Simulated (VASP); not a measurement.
# CoGe: single point with LDA

CoGe:

```
CELL_PARAMETERS angstrom
4.57947 0.00000 0.00000
0.00000 4.57947 0.00000
0.00000 0.00000 4.57947
ATOMIC_POSITIONS crystal
Co 0.13683 0.13683 0.13683
Co 0.36317 0.86317 0.63683
Co 0.63683 0.36317 0.86317
Co 0.86317 0.63683 0.36317
Ge 0.83981 0.83981 0.83981
Ge 0.66019 0.16019 0.33981
Ge 0.33981 0.66019 0.16019
Ge 0.16019 0.33981 0.66019
```

- Program: VASP 6.6.1
- Task: single point
- Functional: LDA
- Potentials or basis: VASP PAW LDA potentials, release 64 (Co, Ge_d)
- Cutoff: 600 eV
- k mesh: 4 × 4 × 4
- Occupations: gaussian, width 0.1 eV
- Spin: no spin polarisation

- Pressure: -6.3 GPa
- Largest force: 0.065 eV/Å
- Band gap on the k mesh: zero (bands 46 and 47 overlap by 0.23 eV)

Forces in eV/Å, atoms in the order of the input:
```
Co  -0.025 -0.025 -0.025
Co   0.025  0.025 -0.025
Co  -0.025  0.025  0.025
Co   0.025 -0.025  0.025
Ge  -0.037 -0.037 -0.037
Ge   0.037  0.037 -0.037
Ge  -0.037  0.037  0.037
Ge   0.037 -0.037  0.037
```

Levels at points of the mesh, in eV from the Fermi level:
```csv
k point,band 44,band 45,band 46,band 47,band 48,band 49
"(0.00, 0.00, 0.00)",-0.70,-0.08,-0.08,-0.08,1.85,1.85
"(0.50, 0.00, 0.00)",-0.60,-0.43,-0.43,0.95,0.95,1.00
"(0.50, 0.50, 0.00)",-0.89,-0.01,-0.01,0.34,0.34,1.49
"(0.50, 0.50, 0.50)",-1.02,-0.24,-0.24,-0.24,-0.24,4.56
```

It took 85 s on 1 thread of Intel Xeon 8481C (shared host), peak memory 0.23 GiB.

Caveat: the cell stands under tension; the run has no spin polarisation. Spin polarisation is off, so any magnetic state and its effect on volume and gap are missing.
